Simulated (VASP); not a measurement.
# Mg (P6_3/mmc) in VASP: further runs

Runs on Mg. Level: LDA. Tasks: single point, relaxation of cell and atoms.

All numbers are computed with VASP 6.6.1; they aren't measurements. Logs are shortened: lines on timing, memory, paths and dates and some standing lists are left out, and cuts for length are marked.

## Step 1: The cell of the first run

Symmetry: P6_3/mmc, No. 194, hexagonal system. Conventional cell: a = 3.147 Å, b = 3.147 Å, c = 5.039 Å, α = 90.00°, β = 90.00°, γ = 120.00°. Mg (site symmetry -6m2) has 12 Mg at 3.11 to 3.15 Å within 4.1 Å.

## Step 2: Single point, LDA

Input file INCAR:

```
ALGO = Normal
EDIFF = 1E-6
ENCUT = 600
GGA_COMPAT = F
ISIF = 2
ISMEAR = 0
LASPH = T
LCHARG = T
LELF = T
LREAL = F
LVHAR = T
LWAVE = F
NBANDS = 9
NELM = 120
PREC = Accurate
SIGMA = 0.1
```

Input file KPOINTS:

```
k-points
0
Gamma
  15 15 8
```

Input file POSCAR:

```
Mg
1.0
    3.1466132003      0.0000000000      0.0000000000
   -1.5733066002      2.7250469674      0.0000000000
    0.0000000000      0.0000000000      5.0388883865
Mg
2
Direct
    0.3333333333      0.6666666667      0.2500000000
    0.6666666667      0.3333333333      0.7500000000
```

Potentials or basis: VASP PAW LDA potentials, release 64 (Mg).

The run is started by

```
$ cat potpaw_LDA.64/Mg/POTCAR > POTCAR
$ mpirun -np 1 vasp_std > vasp.out
```

OUTCAR:

```text
EDIFF = 1E-6
   ENCUT = 600
   ISIF = 2
   ISMEAR = 0
   LASPH = T
   LREAL = F
   NELM = 120
   PREC = Accurate

 ion  position               nearest neighbor table
   1  0.333  0.667  0.250-   2 3.11   2 3.11   2 3.11   2 3.11   2 3.11   2 3.11
   2  0.667  0.333  0.750-   1 3.11   1 3.11   1 3.11   1 3.11   1 3.11   1 3.11

  LATTYP: Found a hexagonal cell.
 ALAT       =     3.1466132003
 C/A-ratio  =     1.6013688578

  Lattice vectors:

 A1 = (   3.1466132003,   0.0000000000,   0.0000000000)
 A2 = (  -1.5733066002,   2.7250469674,   0.0000000000)
 A3 = (   0.0000000000,   0.0000000000,   5.0388883865)

Analysis of symmetry for initial positions (statically):
=====================================================================
 Subroutine PRICEL returns:
 Original cell was already a primitive cell.

 Routine SETGRP: Setting up the symmetry group for a
 hexagonal supercell.

 Subroutine GETGRP returns: Found 24 space group operations
 (whereof 12 operations were pure point group operations)
 out of a pool of 24 trial point group operations.

The static configuration has the point symmetry D_3d.
 The point group associated with its full space group is D_6h.

Analysis of symmetry for dynamics (positions and initial velocities):
=====================================================================
 Subroutine PRICEL returns:
 Original cell was already a primitive cell.

 Routine SETGRP: Setting up the symmetry group for a
 hexagonal supercell.

 Subroutine GETGRP returns: Found 24 space group operations
 (whereof 12 operations were pure point group operations)
 out of a pool of 24 trial point group operations.

The dynamic configuration has the point symmetry D_3d.
 The point group associated with its full space group is D_6h.

 Subroutine INISYM returns: Found 24 space group operations
 (whereof 12 operations are pure point group operations),
 and found     1 'primitive' translations

----------------------------------------------------------------------------------------

                                     Primitive cell

  volume of cell :      43.2068

  direct lattice vectors                    reciprocal lattice vectors
     3.146613200  0.000000000  0.000000000     0.317802010  0.183483076  0.000000000
    -1.573306600  2.725046967  0.000000000     0.000000000  0.366966152  0.000000000
     0.000000000  0.000000000  5.038888387     0.000000000  0.000000000  0.198456470

  length of vectors
     3.146613200  3.146613200  5.038888387     0.366966152  0.366966152  0.198456470

  position of ions in fractional coordinates (direct lattice)
     0.333333333  0.666666667  0.250000000
     0.666666667  0.333333333  0.750000000

  ion indices of the primitive-cell ions
   primitive index   ion index
                 1           1
                 2           2

----------------------------------------------------------------------------------------

 KPOINTS: k-points

Automatic generation of k-mesh.
 Grid dimensions read from file:
 generate k-points for:   15   15    8

 Generating k-lattice:

  Cartesian coordinates                     Fractional coordinates (reciprocal lattice)
     0.021186801  0.012232205  0.000000000     0.066666667  0.000000000  0.000000000
     0.000000000  0.024464410  0.000000000     0.000000000  0.066666667  0.000000000
     0.000000000  0.000000000  0.024807059     0.000000000  0.000000000  0.125000000

  Length of vectors
     0.024464410  0.024464410  0.024807059

  Shift w.r.t. Gamma in fractional coordinates (k-lattice)
     0.000000000  0.000000000  0.000000000

 Subroutine IBZKPT returns following result:
 ===========================================

 Found    135 irreducible k-points:

 Following reciprocal coordinates:
            Coordinates               Weight
  0.000000  0.000000  0.000000      1.000000
  0.066667  0.000000  0.000000      6.000000
  0.133333  0.000000  0.000000      6.000000
  0.200000  0.000000  0.000000      6.000000
  0.266667  0.000000  0.000000      6.000000
  0.333333  0.000000  0.000000      6.000000
[... 16 lines left out ...]
  0.333333  0.200000  0.000000     12.000000
  0.400000  0.200000  0.000000      6.000000
 [... further k-points ...]
   k-points           NKPTS =    135   k-points in BZ     NKDIM =    135   number of bands    NBANDS=      9
   number of dos      NEDOS =    301   number of ions     NIONS =      2
   total plane-waves  NPLWV =  31360
   dimension x,y,z NGX =    28 NGY =   28 NGZ =   40
   dimension x,y,z NGXF=    56 NGYF=   56 NGZF=   80
   ions per type =               2
   NGX,Y,Z   is equivalent  to a cutoff of  14.79, 14.79, 13.20 a.u.
   NGXF,Y,Z  is equivalent  to a cutoff of  29.59, 29.59, 26.39 a.u.
 SYSTEM =  unknown system
   PREC   = accura    normal or accurate (medium, high low for compatibility)
   ISTART =      0    job   : 0-new  1-cont  2-samecut
   ICHARG =      2    charge: 1-file 2-atom 10-const
   ISPIN  =      1    spin polarized calculation?
   LNONCOLLINEAR =      F non collinear calculations
   LSORBIT =      F    spin-orbit coupling
   LASPH  =      T    aspherical Exc in radial PAW
   ENCUT  =  600.0 eV  44.10 Ry    6.64 a.u.   6.28  6.28 10.06*2*pi/ulx,y,z
   NELM   =    120;   NELMIN=  2; NELMDL= -5     # of ELM steps
   EDIFF  = 0.1E-05   stopping-criterion for ELM
   LREAL  =      F    real-space projection
   EDIFFG = 0.1E-04   stopping-criterion for IOM
   NSW    =      0    number of steps for IOM
   IBRION =     -1    ionic relax: 0-MD 1-quasi-New 2-CG
   NFREE  =      0    steps in history (QN), initial steepest desc. (CG)
   ISIF   =      2    stress and relaxation
   ISYM   =      2    0-nonsym 1-usesym 2-fastsym
   POTIM  = 0.5000    time-step for ionic-motion
   TEBEG  =    0.0;   TEEND  =   0.0 temperature during run
   PSTRESS=    0.0 pullay stress
   NELECT =       4.0000    total number of electrons
   NUPDOWN=      -1.0000    fix difference up-down
   EMIN   =  10.00;   EMAX   =-10.00  energy-range for DOS
   EFERMI =   0.00;   METHOD = LEGACY
   ISMEAR =     0;   SIGMA  =   0.10  broadening in eV -4-tet -1-fermi 0-gaus
   EFERMI_NEDOS =   21; number of points for ismear=-14 and -15
   IALGO  =     38    algorithm
   IMIX   =      4    mixing-type and parameters
     AMIX     =   0.40;   BMIX     =  1.00
     AMIX_MAG =   1.60;   BMIX_MAG =  1.00
  volume/ion in A,a.u.               =      21.60       145.79
  Fermi-wavevector in a.u.,A,eV,Ry     =   0.740589  1.399511  7.462423  0.548473
  Thomas-Fermi vector in A             =   1.835028
   LORBIT       =      0    0 simple, 1 ext, 2 COOP (PROOUT), +10 PAW based schemes
   GGA     = CA    functional components
   LHFCALC =     F    Hartree Fock is set to
   AEXX    =    0.0000 exact exchange contribution
   IVDW    =     0    specifies the selected vdW correction
   LEPSILON=     F    determine dielectric tensor
   LRPA    =     F    only Hartree local field effects (RPA)
 non-spin polarized calculation
 Gauss-broadening in eV      SIGMA  =   0.10
  energy-cutoff  :      600.00
  volume of cell :       43.21
 maximum number of plane-waves:      1466
 NGX is ok and might be reduce to    28

 number of electron       4.0000000 magnetization

 Free energy of the ion-electron system (eV)
  ---------------------------------------------------
  ext. energy  EPLUGINS =         0.00000000
  ---------------------------------------------------
  free energy    TOTEN  =        -3.62301672 eV

  energy without entropy =       -3.61833246  energy(sigma->0) =       -3.62067459

 E-fermi :   2.7875     XC(G=0):  -8.8775

 val. band max:        2.7660316297   @ k =   0.3333   0.1333   0.1250
 cond. band min:       2.8003274251   @ k =   0.2667   0.2667   0.2500
 fundamental gap:      0.0342957954
 Fermi energy:         2.7875427727

 k-point     1 :       0.0000    0.0000    0.0000
  band No.  band energies     occupation
      1      -4.3925      2.00000
      2       1.1158      2.00000
      3       1.6505      2.00000
      4      13.8925      0.00000
      5      13.8925      0.00000
      6      14.0268      0.00000
      7      14.0268      0.00000
      8      15.0333      0.00000
      9      16.5852      0.00000

 k-point     2 :       0.0667    0.0000    0.0000
  band No.  band energies     occupation
      1      -4.3023      2.00000
      2       1.1973      2.00000
      3       1.7378      2.00000
      4      12.1213      0.00000
      5      12.9176      0.00000
      6      13.7740      0.00000
      7      15.1288      0.00000
      8      15.8593      0.00000
      9      16.9202      0.00000

 k-point     3 :       0.1333    0.0000    0.0000
  band No.  band energies     occupation
      1      -4.0323      2.00000
      2       1.4419      2.00000
      3       1.9974      2.00000
      4      10.0375      0.00000
      5      12.0247      0.00000
      6      12.8140      0.00000
      7      14.9297      0.00000
      8      15.6622      0.00000
      9      16.2699      0.00000

 k-point     4 :       0.2000    0.0000    0.0000
  band No.  band energies     occupation
      1      -3.5841      2.00000
      2       1.8499      2.00000
      3       2.4207      2.00000
      4       8.0411      0.00000
      5      11.2809      0.00000
      6      11.7882      0.00000
      7      12.9418      0.00000
      8      14.3351      0.00000
      9      15.9567      0.00000
[... 205 lines left out ...]
 k-point    22 :       0.2667    0.2000    0.0000
  band No.  band energies     occupation
      1      -1.1155      2.00000
      2       3.7042      0.00000
      3       4.1401      0.00000
      4       4.6949      0.00000
      5       5.9239      0.00000
      6       9.0487      0.00000
      7      10.1681      0.00000
      8      10.4444      0.00000
      9      11.6895      0.00000

 k-point    23 :       0.3333    0.2000    0.0000
  band No.  band energies     occupation
      1      -0.0796      2.00000
      2       2.4277      2.00000
      3       4.7075      0.00000
      4       5.1190      0.00000
      5       6.3184      0.00000
      6       7.6079      0.00000
      7       8.9361      0.00000
      8      10.1562      0.00000
      9      11.3992      0.00000

 k-point    24 :       0.4000    0.2000    0.0000
  band No.  band energies     occupation
      1       1.0980      2.00000
      2       1.1206      2.00000
      3       4.7038      0.00000
      4       6.0945      0.00000
      5       6.4727      0.00000
      6       6.7927      0.00000
      7       8.2313      0.00000
      8      10.0653      0.00000
      9      11.3090      0.00000

 [... further k-points ...]

------------------------ aborting loop because EDIFF is reached ----------------------------------------

  FORCE on cell =-STRESS in cart. coord.  units (eV):
  Direction    XX          YY          ZZ          XY          YZ          ZX
  --------------------------------------------------------------------------------------
  -------------------------------------------------------------------------------------
  Total       -0.0883496     -0.0883496     -0.0917346      0.0000000      0.0000000      0.0000000
  in kB       -3.2761436     -3.2761436     -3.4016674      0.0000000      0.0000000      0.0000000
  external PRESSURE =      -3.3179849 kB  Pullay stress =       0.0000000 kB

 VOLUME and BASIS-vectors are now :
 -----------------------------------------------------------------------------
  energy-cutoff  :      600.00
  volume of cell :       43.21
      direct lattice vectors                 reciprocal lattice vectors
     3.146613200  0.000000000  0.000000000     0.317802010  0.183483076  0.000000000
    -1.573306600  2.725046967  0.000000000     0.000000000  0.366966152  0.000000000
     0.000000000  0.000000000  5.038888387     0.000000000  0.000000000  0.198456470

 POSITION                                       TOTAL-FORCE (eV/Angst)
 -----------------------------------------------------------------------------------
     -0.00000      1.81670      1.25972         0.000000      0.000000      0.000000
      1.57331      0.90835      3.77917        -0.000000      0.000000      0.000000
 -----------------------------------------------------------------------------------
    total drift:                                0.000000     -0.000000      0.000000

  FREE ENERGIE OF THE ION-ELECTRON SYSTEM (eV)
  ---------------------------------------------------
  free  energy   TOTEN  =        -3.6230167203 eV

  energy  without entropy=       -3.6183324567  energy(sigma->0) =       -3.62067459
```

Run time: 26 s. Hardware: 1 thread of Intel Xeon (Emerald Rapids), shared host; peak memory 0.19 GiB.

What came out:

* Free energy: -3.6230 eV
* Pressure: -0.3 GPa
* Band gap on the k mesh: zero (bands 2 and 3 overlap by 2.05 eV)

## Step 3: Relaxation of cell and atoms, LDA

This run uses another cell than the first one, of 23.24 Å³/atom.

Input file INCAR:

```
SYSTEM = Mg
PREC     = Accurate       ! precision mode
ENCUT    = 600            ! plane-wave cutoff, eV
EDIFF    = 1E-7           ! SCF threshold, eV
ISMEAR   = 0              ! smearing method
SIGMA    = 0.1            ! smearing width, eV
LREAL    = .False.        ! projectors in reciprocal space
LASPH    = .True.         ! aspherical terms in the spheres
NELM     = 120            ! most SCF steps
ALGO     = Normal         ! electronic algorithm
ISIF     = 3              ! what is computed and relaxed
LWAVE    = .False.        ! write WAVECAR
LCHARG   = .False.        ! write CHGCAR
GGA      = CA             ! functional
IBRION   = 2              ! ionic algorithm
NSW      = 100            ! ionic steps
EDIFFG   = -0.002         ! ionic threshold
GGA_COMPAT= .False.      
NELMIN   = 4
```

Input file KPOINTS:

```
Automatic mesh
0
Gamma
  15 15 8
  0 0 0
```

Input file POSCAR:

```
Mg
1.0
    3.2093000000      0.0000000000      0.0000000000
   -1.6046500000      2.7793353300      0.0000000000
    0.0000000000      0.0000000000      5.2103000000
Mg
2
Direct
    0.3333333300      0.6666666700      0.2500000000
    0.6666666700      0.3333333300      0.7500000000
```

Potentials or basis: VASP PAW LDA potentials, release 64 (Mg).

The run is started by

```
$ cat potpaw_LDA.64/Mg/POTCAR > POTCAR
$ mpirun -np 1 vasp_std > vasp.out
```

It took 87 s on 1 thread of Intel Xeon (Emerald Rapids), shared host; peak memory 0.2 GiB.

Results (log left out):

```
Free energy                           : -3.6234 eV
Relaxed volume                        : 21.43 Å³/atom
Relaxed cell                          : a = 3.138 Å, b = 3.138 Å, c = 5.025 Å, α = 90.00°, β = 90.00°, γ = 120.00°
Space group after relaxing (to 0.1 Å) : P6_3/mmc (No. 194)
Energy gained by relaxing             : 17.6 meV/atom
Ionic steps                           : 8
Pressure after relaxing               : 0.0 GPa
Band gap on the k mesh                : zero (bands 2 and 3 overlap by 2.05 eV)
```

Step by step:
```
step  energy change (eV)  largest force (eV/Å)  pressure (GPa)  volume (Å³)
   1              0.0000                0.0000           -2.81        46.47
   2             -0.0322                0.0000           -0.85        43.79
   3             -0.0349                0.0000           -0.02        42.87
   4             -0.0349                0.0000            0.04        42.80
   5             -0.0351                0.0000            0.04        42.81
   6             -0.0351                0.0000            0.03        42.82
   7             -0.0351                0.0000            0.03        42.82
   8             -0.0351                0.0000            0.00        42.85
```

Final structure:
```
Mg
1.0
     3.13817    0.00000    0.00000
    -1.56908    2.71773    0.00000
     0.00000    0.00000    5.02468
Mg
2
Direct
  0.33333 0.66667 0.25000
  0.66667 0.33333 0.75000
```

Levels at points of the mesh, in eV from the Fermi level:
```tsv
k point	band 1	band 2	band 3	band 4	band 5	band 6
(0.00, 0.00, 0.00)	-7.22	-1.68	-1.13	11.15	11.15	11.30
(0.00, 0.00, 0.50)	-5.74	-5.74	5.45	5.45	11.92	11.92
```

The gap in the log of VASP goes by the Fermi energy; the results here count the filled bands.